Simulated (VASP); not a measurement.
# Ti4H in VASP: a series of runs

Runs on Ti4H. Level: PBE. Tasks: relaxation of the atoms.

Program: VASP 6.6.1. These are calculated values, not measurements. Logs are shortened: lines on timing, memory, paths and dates and some standing lists are left out, and cuts for length are marked.

## 1. The cell of the first run

The cell holds a slab with vacuum, 5 atoms: a = 3.255 Å, b = 3.255 Å, c = 20.179 Å, α = 90.00°, β = 90.00°, γ = 90.00°.

## 2. Relaxation of the atoms, PBE

The input, INCAR:

```
SYSTEM = Ti4H
ALGO = Normal ; DIPOL = 0.5 0.5 0.344
EDIFF = 1E-6 ; EDIFFG = -0.025
ENCUT = 520 ; GGA = PE
IBRION = 2 ; IDIPOL = 3
ISIF = 2 ; ISMEAR = 0
LASPH = .TRUE. ; LCHARG = .FALSE.
LDIPOL = .TRUE. ; LREAL = .FALSE.
LWAVE = .FALSE. ; NELM = 80
NSW = 36 ; PREC = Accurate
SIGMA = 0.1
```

The input, KPOINTS:

```
k-points
0
G
  8 8 1
  0 0 0
```

The input, POSCAR:

```
Ti4H
1.0
    3.2553359259      0.0000000000      0.0000000000
    0.0000000000      3.2553359259      0.0000000000
    0.0000000000      0.0000000000     20.1793674375
Ti H
4 1
Selective dynamics
Direct
    0.5000000000      0.5000000000      0.1982222690  F F F
    0.0000000000      0.0000000000      0.2788822782  F F F
    0.5000000000      0.5000000000      0.3551865247  F F F
    0.0000000000      0.0000000000      0.4301109767  F F F
    0.3750000000      0.3750000000      0.4584011107  F F T
```

Potentials or basis: VASP PAW PBE potentials, release 64 (Ti_sv, H).

On the command line:

```console
$ cat potpaw_PBE.64/Ti_sv/POTCAR potpaw_PBE.64/H/POTCAR > POTCAR
$ mpirun -np 1 vasp_std > vasp.out
```

OUTCAR:

```text
SYSTEM = Ti4H
   EDIFF = 1E-6
   EDIFFG = -0.025
   ENCUT = 520
   GGA = PE
   IBRION = 2
   ISIF = 2
   ISMEAR = 0
   LASPH = .TRUE.
   LREAL = .FALSE.
   NELM = 80
   NSW = 36
   PREC = Accurate

 ion  position               nearest neighbor table
   1  0.500  0.500  0.198-   2 2.82   2 2.82   2 2.82   2 2.82
   2  0.000  0.000  0.279-   3 2.77   3 2.77   3 2.77   3 2.77   1 2.82   1 2.82   1 2.82   1 2.82

   3  0.500  0.500  0.355-   4 2.75   4 2.75   4 2.75   4 2.75   2 2.77   2 2.77   2 2.77   2 2.77

   4  0.000  0.000  0.430-   5 1.82   3 2.75   3 2.75   3 2.75   3 2.75
   5  0.375  0.375  0.458-   4 1.82

  LATTYP: Found a simple tetragonal cell.
 ALAT       =     3.2553359259
 C/A-ratio  =     6.1988587036

  Lattice vectors:

 A1 = (   3.2553359259,   0.0000000000,   0.0000000000)
 A2 = (   0.0000000000,   3.2553359259,   0.0000000000)
 A3 = (   0.0000000000,   0.0000000000,  20.1793674375)

Analysis of symmetry for initial positions (statically):
=====================================================================
 Subroutine PRICEL returns:
 Original cell was already a primitive cell.

 Routine SETGRP: Setting up the symmetry group for a
 simple tetragonal supercell.

 Subroutine GETGRP returns: Found  2 space group operations
 (whereof  2 operations were pure point group operations)
 out of a pool of 16 trial point group operations.

The static configuration has the point symmetry C_1h.

Analysis of symmetry for dynamics (positions and initial velocities):
=====================================================================
 Subroutine PRICEL returns:
 Original cell was already a primitive cell.

 Routine SETGRP: Setting up the symmetry group for a
 simple tetragonal supercell.

 Subroutine GETGRP returns: Found  2 space group operations
 (whereof  2 operations were pure point group operations)
 out of a pool of 16 trial point group operations.

The dynamic configuration has the point symmetry C_1h.

Analysis of constrained symmetry for selective dynamics:
=====================================================================
 Subroutine PRICEL returns:
 Original cell was already a primitive cell.

 Routine SETGRP: Setting up the symmetry group for a
 simple tetragonal supercell.

 Subroutine GETGRP returns: Found  2 space group operations
 (whereof  2 operations were pure point group operations)
 out of a pool of 16 trial point group operations.

The constrained configuration has the point symmetry C_1h.

 Subroutine INISYM returns: Found  2 space group operations
 (whereof  2 operations are pure point group operations),
 and found     1 'primitive' translations

----------------------------------------------------------------------------------------

                                     Primitive cell

  volume of cell :     213.8450

  direct lattice vectors                    reciprocal lattice vectors
     3.255335926  0.000000000  0.000000000     0.307187959  0.000000000  0.000000000
     0.000000000  3.255335926  0.000000000     0.000000000  0.307187959  0.000000000
     0.000000000  0.000000000 20.179367438     0.000000000  0.000000000  0.049555567

  length of vectors
     3.255335926  3.255335926 20.179367438     0.307187959  0.307187959  0.049555567

  position of ions in fractional coordinates (direct lattice)
     0.500000000  0.500000000  0.198222269
     0.000000000  0.000000000  0.278882278
     0.500000000  0.500000000  0.355186525
     0.000000000  0.000000000  0.430110977
     0.375000000  0.375000000  0.458401111

  ion indices of the primitive-cell ions
   primitive index   ion index
                 1           1
                 2           2
                 3           3
                 4           4
                 5           5

----------------------------------------------------------------------------------------

 KPOINTS: k-points

Automatic generation of k-mesh.
 Grid dimensions read from file:
 generate k-points for:    8    8    1

 Generating k-lattice:

  Cartesian coordinates                     Fractional coordinates (reciprocal lattice)
     0.038398495  0.000000000  0.000000000     0.125000000  0.000000000  0.000000000
     0.000000000  0.038398495  0.000000000     0.000000000  0.125000000  0.000000000
     0.000000000  0.000000000  0.049555567     0.000000000  0.000000000  1.000000000

  Length of vectors
     0.038398495  0.038398495  0.049555567

  Shift w.r.t. Gamma in fractional coordinates (k-lattice)
     0.000000000  0.000000000  0.000000000

 Subroutine IBZKPT returns following result:
 ===========================================

 Found     21 irreducible k-points:

 Following reciprocal coordinates:
            Coordinates               Weight
  0.000000  0.000000  0.000000      1.000000
  0.125000  0.000000  0.000000      4.000000
  0.250000  0.000000  0.000000      4.000000
  0.375000  0.000000  0.000000      4.000000
  0.500000  0.000000  0.000000      2.000000
  0.125000  0.125000  0.000000      2.000000
[... 13 lines left out ...]
  0.500000  0.375000  0.000000      4.000000
  0.500000  0.500000  0.000000      1.000000
   k-points           NKPTS =     21   k-points in BZ     NKDIM =     21   number of bands    NBANDS=     29
   number of dos      NEDOS =    301   number of ions     NIONS =      5
   total plane-waves  NPLWV =  86400
   dimension x,y,z NGX =    24 NGY =   24 NGZ =  150
   dimension x,y,z NGXF=    48 NGYF=   48 NGZF=  300
   ions per type =               4   1
   NGX,Y,Z   is equivalent  to a cutoff of  12.26, 12.26, 12.36 a.u.
   NGXF,Y,Z  is equivalent  to a cutoff of  24.51, 24.51, 24.72 a.u.
 SYSTEM =  Ti4H
   PREC   = accura    normal or accurate (medium, high low for compatibility)
   ISTART =      0    job   : 0-new  1-cont  2-samecut
   ICHARG =      2    charge: 1-file 2-atom 10-const
   ISPIN  =      1    spin polarized calculation?
   LNONCOLLINEAR =      F non collinear calculations
   LSORBIT =      F    spin-orbit coupling
   LASPH  =      T    aspherical Exc in radial PAW
   ENCUT  =  520.0 eV  38.22 Ry    6.18 a.u.   6.05  6.05 37.52*2*pi/ulx,y,z
   NELM   =     80;   NELMIN=  2; NELMDL= -5     # of ELM steps
   EDIFF  = 0.1E-05   stopping-criterion for ELM
   LREAL  =      F    real-space projection
   EDIFFG = -.3E-01   stopping-criterion for IOM
   NSW    =     36    number of steps for IOM
   IBRION =      2    ionic relax: 0-MD 1-quasi-New 2-CG
   NFREE  =      1    steps in history (QN), initial steepest desc. (CG)
   ISIF   =      2    stress and relaxation
   ISYM   =      2    0-nonsym 1-usesym 2-fastsym
   POTIM  = 0.5000    time-step for ionic-motion
   TEBEG  =    0.0;   TEEND  =   0.0 temperature during run
   PSTRESS=    0.0 pullay stress
   NELECT =      49.0000    total number of electrons
   NUPDOWN=      -1.0000    fix difference up-down
   EMIN   =  10.00;   EMAX   =-10.00  energy-range for DOS
   EFERMI =   0.00;   METHOD = LEGACY
   ISMEAR =     0;   SIGMA  =   0.10  broadening in eV -4-tet -1-fermi 0-gaus
   EFERMI_NEDOS =   21; number of points for ismear=-14 and -15
   IALGO  =     38    algorithm
   IMIX   =      4    mixing-type and parameters
     AMIX     =   0.40;   BMIX     =  1.00
     AMIX_MAG =   1.60;   BMIX_MAG =  1.00
  volume/ion in A,a.u.               =      42.77       288.62
  Fermi-wavevector in a.u.,A,eV,Ry     =   1.001783  1.893096 13.654397  1.003570
  Thomas-Fermi vector in A             =   2.134228
   LORBIT       =      0    0 simple, 1 ext, 2 COOP (PROOUT), +10 PAW based schemes
   GGA     = PE    functional components
   LHFCALC =     F    Hartree Fock is set to
   AEXX    =    0.0000 exact exchange contribution
   IVDW    =     0    specifies the selected vdW correction
   LEPSILON=     F    determine dielectric tensor
   LRPA    =     F    only Hartree local field effects (RPA)
 conjugate gradient relaxation of ions
 non-spin polarized calculation
 Gauss-broadening in eV      SIGMA  =   0.10
  energy-cutoff  :      520.00
  volume of cell :      213.85
 maximum number of plane-waves:      5808
   NGX = 13   NGY = 13   NGZ = 75

--------------------------------------- Ionic step        1  -------------------------------------------

 number of electron      49.0000023 magnetization

 Free energy of the ion-electron system (eV)
  ---------------------------------------------------
  ext. energy  EPLUGINS =         0.00000000
  ---------------------------------------------------
  free energy    TOTEN  =       -32.79851443 eV

  energy without entropy =      -32.75452647  energy(sigma->0) =      -32.77652045

------------------------ aborting loop because EDIFF is reached ----------------------------------------

 vacuum level on the upper side and lower side of the slab       (xc-potential included)        -0.123        -0.250

  FORCE on cell =-STRESS in cart. coord.  units (eV):
  Direction    XX          YY          ZZ          XY          YZ          ZX
  --------------------------------------------------------------------------------------
  -------------------------------------------------------------------------------------
  Total       -2.3376633     -2.3376633     -1.6424795      1.2280118      0.8544109      0.8544113
  in kB      -17.5143235    -17.5143235    -12.3058429      9.2005535      6.4014479      6.4014502
  external PRESSURE =     -15.7781633 kB  Pullay stress =       0.0000000 kB

 VOLUME and BASIS-vectors are now :
 -----------------------------------------------------------------------------
  energy-cutoff  :      520.00
  volume of cell :      213.85
      direct lattice vectors                 reciprocal lattice vectors
     3.255335926  0.000000000  0.000000000     0.307187959  0.000000000  0.000000000
     0.000000000  3.255335926  0.000000000     0.000000000  0.307187959  0.000000000
     0.000000000  0.000000000 20.179367438     0.000000000  0.000000000  0.049555567
[... 128 lines left out ...]
  FREE ENERGIE OF THE ION-ELECTRON SYSTEM (eV)
  ---------------------------------------------------
  free  energy   TOTEN  =       -32.8152013046 eV

  energy  without entropy=      -32.7702614601  energy(sigma->0) =      -32.79273138

 dipolmoment           0.000000      0.000000     -0.000121 electrons x Angstroem

--------------------------------------- Ionic step        5  -------------------------------------------

 number of electron      49.0000023 magnetization

 dipolmoment           0.000000      0.000000      0.002208 electrons x Angstroem

 Free energy of the ion-electron system (eV)
  ---------------------------------------------------
  ext. energy  EPLUGINS =         0.00000000
  ---------------------------------------------------
  free energy    TOTEN  =       -32.81577241 eV

  energy without entropy =      -32.77073813  energy(sigma->0) =      -32.79325527

 E-fermi :   0.6652     XC(G=0):  -4.8358

 val. band max:        0.6638994706   @ k =   0.0000   0.0000   0.0000
 cond. band min:       0.6694778773   @ k =   0.3750   0.0000   0.0000
 fundamental gap:      0.0055784067
 Fermi energy:         0.6652089208

 k-point     1 :       0.0000    0.0000    0.0000
  band No.  band energies     occupation
      1     -56.3951      2.00000
      2     -56.2716      2.00000
      3     -55.6581      2.00000
      4     -55.4675      2.00000
      5     -32.7363      2.00000
      6     -32.6098      2.00000
[... 661 lines left out ...]
     28       2.1068      0.00000
     29       2.6326      0.00000

------------------------ aborting loop because EDIFF is reached ----------------------------------------

 vacuum level on the upper side and lower side of the slab       (xc-potential included)         0.013        -0.024

  FORCE on cell =-STRESS in cart. coord.  units (eV):
  Direction    XX          YY          ZZ          XY          YZ          ZX
  --------------------------------------------------------------------------------------
  -------------------------------------------------------------------------------------
  Total       -2.0423937     -2.0423937     -1.2208185      1.4670370      0.8394750      0.8394754
  in kB      -15.3020946    -15.3020946     -9.1466597     10.9913866      6.2895442      6.2895475
  external PRESSURE =     -13.2502830 kB  Pullay stress =       0.0000000 kB

 VOLUME and BASIS-vectors are now :
 -----------------------------------------------------------------------------
  energy-cutoff  :      520.00
  volume of cell :      213.85
      direct lattice vectors                 reciprocal lattice vectors
     3.255335926  0.000000000  0.000000000     0.307187959  0.000000000  0.000000000
     0.000000000  3.255335926  0.000000000     0.000000000  0.307187959  0.000000000
     0.000000000  0.000000000 20.179367438     0.000000000  0.000000000  0.049555567
[... 11 lines left out ...]
  FREE ENERGIE OF THE ION-ELECTRON SYSTEM (eV)
  ---------------------------------------------------
  free  energy   TOTEN  =       -32.8157724083 eV

  energy  without entropy=      -32.7707381318  energy(sigma->0) =      -32.79325527

 reached required accuracy - stopping structural energy minimisation

 vacuum level on the upper side and lower side of the slab         3.928         3.888
```

Wall time 3.7 min (1 thread of Intel Xeon 6975P-C (Granite Rapids), shared host); peak memory 0.35 GiB.

Results:

```yaml
Free_energy: -32.8158 eV
Energy_gained_by_relaxing: 3.5 meV/atom
Ionic_steps: 5
Band_gap_on_the_k_mesh: zero (an odd number of electrons rules out a gap without spin polarisation)
```

The path:
```
step  energy change (eV)  largest force on free atoms (eV/Å)  pressure (GPa)
   1              0.0000                              0.2343           -1.58
   2             -0.0026                              0.2186           -1.56
   3             -0.0091                              0.1682           -1.50
   4             -0.0167                              0.0478           -1.38
   5             -0.0173                              0.0084           -1.33
```

Final structure:
```cif
data_structure
_symmetry_space_group_name_H-M 'P 1'
_symmetry_Int_Tables_number 1
_cell_length_a 3.2553
_cell_length_b 3.2553
_cell_length_c 20.1794
_cell_angle_alpha 90.000
_cell_angle_beta 90.000
_cell_angle_gamma 90.000
_cell_volume 213.85
loop_
_atom_site_label
_atom_site_type_symbol
_atom_site_fract_x
_atom_site_fract_y
_atom_site_fract_z
_atom_site_occupancy
Ti1 Ti 0.50000 0.50000 0.19822 1
Ti2 Ti 0.00000 0.00000 0.27888 1
Ti3 Ti 0.50000 0.50000 0.35519 1
Ti4 Ti 0.00000 0.00000 0.43011 1
H1 H 0.37500 0.37500 0.45147 1
```

## 3. Relaxation of the atoms, PBE

The input, INCAR:

```
ALGO = Normal
DIPOL = 0.5 0.5 0.352
EDIFF = 1E-7
EDIFFG = -0.025
ENCUT = 520
GGA = PE
IBRION = 2
IDIPOL = 3
ISIF = 2
ISMEAR = 0
LASPH = True
LCHARG = False
LDIPOL = True
LREAL = False
LWAVE = False
NELM = 100
NSW = 36
PREC = Accurate
SIGMA = 0.1
```

The input, KPOINTS:

```
k-points
0
Gamma
  8 8 1
```

POSCAR: that of step 2 with these lines changed.

```diff
@@ -13,2 +13,2 @@
     0.0000000000      0.0000000000      0.4301109767  F F F
-    0.3750000000      0.3750000000      0.4584011107  F F T
+    0.2500000000      0.2500000000      0.4966794129  F F T
```

Potentials or basis: VASP PAW PBE potentials, release 64 (Ti_sv, H).

On the command line:

```console
$ cat potpaw_PBE.64/Ti_sv/POTCAR potpaw_PBE.64/H/POTCAR > POTCAR
$ mpirun -np 1 vasp_std > vasp.out
```

Wall time 7.9 min (1 thread of Intel Xeon Platinum 8259CL at 2.50GHz (Skylake/Cascade Lake), shared host); peak memory 0.35 GiB.

Results (log left out):

```yaml
Free_energy: -32.1121 eV
Energy_gained_by_relaxing: 0.1 meV/atom
Ionic_steps: 3
Band_gap_on_the_k_mesh: zero (an odd number of electrons rules out a gap without spin polarisation)
```

Step by step:
| step | energy change (eV) | largest force on free atoms (eV/Å) | pressure (GPa) |
| --- | --- | --- | --- |
| 1 | 0.0000 | 0.0589 | -1.39 |
| 2 | -0.0001 | 0.0445 | -1.38 |
| 3 | -0.0003 | 0.0003 | -1.35 |

Final structure:
```
CELL_PARAMETERS angstrom
3.25534 0.00000 0.00000
0.00000 3.25534 0.00000
0.00000 0.00000 20.17937
ATOMIC_POSITIONS crystal
Ti 0.50000 0.50000 0.19822
Ti 0.00000 0.00000 0.27888
Ti 0.50000 0.50000 0.35519
Ti 0.00000 0.00000 0.43011
H 0.25000 0.25000 0.49612
```

Levels at points of the mesh, in eV from the Fermi level:
```tsv
k point	band 21	band 22	band 23	band 24	band 25	band 26	band 27	band 28
(0.00, 0.00, 0.00)	-1.90	-1.00	-0.89	0.17	0.68	0.90	0.91	1.01
(0.50, 0.00, 0.00)	-1.48	-0.37	-0.21	-0.20	0.03	0.41	0.73	0.79
(0.50, 0.50, 0.00)	-0.73	-0.69	-0.49	-0.38	-0.35	-0.12	0.28	1.78
```

## 4. Relaxation of the atoms, PBE

The input, INCAR:

```
  PREC = Accurate
  ENCUT = 520
  EDIFF = 1E-6
  ISMEAR = 0
  SIGMA = 0.1
  LREAL = False
  LASPH = True
  NELM = 100
  ALGO = Normal
  ISIF = 2
  LWAVE = False
  LCHARG = False
  LDIPOL = True
  IDIPOL = 3
  DIPOL = 0.5 0.5 0.355
  GGA = PE
  IBRION = 2
  NSW = 36
  EDIFFG = -0.025
```

The input, KPOINTS:

```
Automatic mesh
0
Gamma
  8 8 1
```

POSCAR: that of step 3 with these lines changed.

```diff
@@ -13,2 +13,2 @@
     0.0000000000      0.0000000000      0.4301109767  F F F
-    0.2500000000      0.2500000000      0.4966794129  F F T
+    0.1250000000      0.1250000000      0.5119079500  F F T
```

On the command line:

```console
$ cat potpaw_PBE.64/Ti_sv/POTCAR potpaw_PBE.64/H/POTCAR > POTCAR
$ mpirun -np 1 vasp_std > vasp.out
```

It took 6.8 min on 1 thread of Intel Xeon Platinum 8259CL at 2.50GHz (Skylake/Cascade Lake), shared host; peak memory 0.34 GiB.

Results (log left out):

| Property | Result |
| --- | --- |
| Free energy | -31.7600 eV |
| Energy gained by relaxing | 0.0 meV/atom |
| Ionic steps | 3 |
| Band gap on the k mesh | zero (an odd number of electrons rules out a gap without spin polarisation) |

The path:
```
step  energy change (eV)  largest force on free atoms (eV/Å)  pressure (GPa)
   1              0.0000                              0.0621           -1.12
   2             -0.0002                              0.0385           -1.10
   3             -0.0002                              0.0003           -1.08
```

Final structure:
```
Ti H
1.0
     3.25534    0.00000    0.00000
     0.00000    3.25534    0.00000
     0.00000    0.00000   20.17937
Ti H
4 1
Direct
  0.50000 0.50000 0.19822
  0.00000 0.00000 0.27888
  0.50000 0.50000 0.35519
  0.00000 0.00000 0.43011
  0.12500 0.12500 0.51152
```

Levels at points of the mesh, in eV from the Fermi level:
```csv
k point,band 22,band 23,band 24,band 25,band 26,band 27,band 28,band 29
"(0.00, 0.00, 0.00)",-1.39,-0.84,0.19,0.74,0.92,0.92,1.04,1.16
"(0.50, 0.00, 0.00)",-0.32,-0.18,-0.16,-0.05,0.58,0.82,0.83,1.05
"(0.50, 0.50, 0.00)",-0.67,-0.50,-0.35,-0.31,-0.07,0.17,1.89,1.94
```

## 5. Summary

```tsv
cell	gap on the mesh (eV)
atoms relaxed, atomic positions A	none
atoms relaxed, atomic positions B	none
atoms relaxed, atomic positions C	none
```

Alike in all rows: task relaxation of the atoms; level PBE; potentials or basis VASP PAW PBE potentials, release 64 (Ti_sv, H); no spin polarisation; k mesh 8 × 8 × 1; cutoff (eV) 520; smearing gaussian 0.1 eV.

Total energies depend on the potentials used, so only differences within one code and one set of settings carry meaning.

The gap in the log of VASP goes by the Fermi energy; the results here count the filled bands.